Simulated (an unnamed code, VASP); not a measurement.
Two plane-wave programs on B4N3

```
CELL_PARAMETERS angstrom
4.34256 0.00000 0.00000
-2.17128 3.76077 0.00000
0.00000 0.00000 6.20959
ATOMIC_POSITIONS crystal
B 0.66653 0.66653 0.50000
B 0.00000 0.33347 0.50000
B 0.33347 0.00000 0.50000
B 0.00000 0.00000 0.00000
N 0.00000 0.66685 0.50000
N 0.66685 0.00000 0.50000
N 0.33315 0.33315 0.50000
```

Alike in both runs: functional PBE; k mesh 12 × 12 × 6; occupations gaussian, width 0.1 eV; collinear spin.

The unnamed code relaxed the structure, and its values are those at the end. VASP's run is a single point on that final structure, the one shown.

|  | VASP | unnamed code |
| --- | --- | --- |
| version | VASP 6.6.1 | unnamed code |
| potentials or method | VASP PAW PBE potentials, release 64 (B, N) | scalar-relativistic, plane waves, PAW |
| plane-wave cutoff (eV) | 520 | 420 |
| valence electrons in the cell | 27 | 27 |

The unnamed code gave:

```
gap on the k mesh at the Fermi level (eV)                     : none
pressure (GPa)                                                : 0.0
net moment per atom (μB)                                      : 0.14
size of the moment on the site where the two differ most (μB) : 0.73
```

Question: What did VASP give for the same quantities?

Answer: gap on the k mesh at the Fermi level (eV): none; pressure (GPa): 0.0; net moment per atom (μB): 0.14; size of the moment on the site where the two differ most (μB): 0.38.

Site moments also hang on the region over which each program counts them. A gap of «none» marks a metal or a gap that the smearing closes. With one functional, cell and mesh, what is left measures potentials, basis and numerics.

How long it took:

|  | unnamed code | VASP |
| --- | --- | --- |
| wall time | 11 min | not given |
| run on | 1 thread | 1 core |
| processor | Intel Xeon at 2.5 GHz (Skylake/Cascade Lake) | Intel Xeon Platinum 8488C (Sapphire Rapids) |
| launch command | `dft run input.yaml --threads 1 --pin off --max-ram 2560MiB --backend cpu --events-out ev --progress --plain --runs-dir out` | `mpirun -np 1 vasp_std > vasp.out` |

Each time is that of a single run on a shared host, so it is rough. The unnamed code's time covers its whole relaxation, of 11 steps. The unnamed code was a development build.
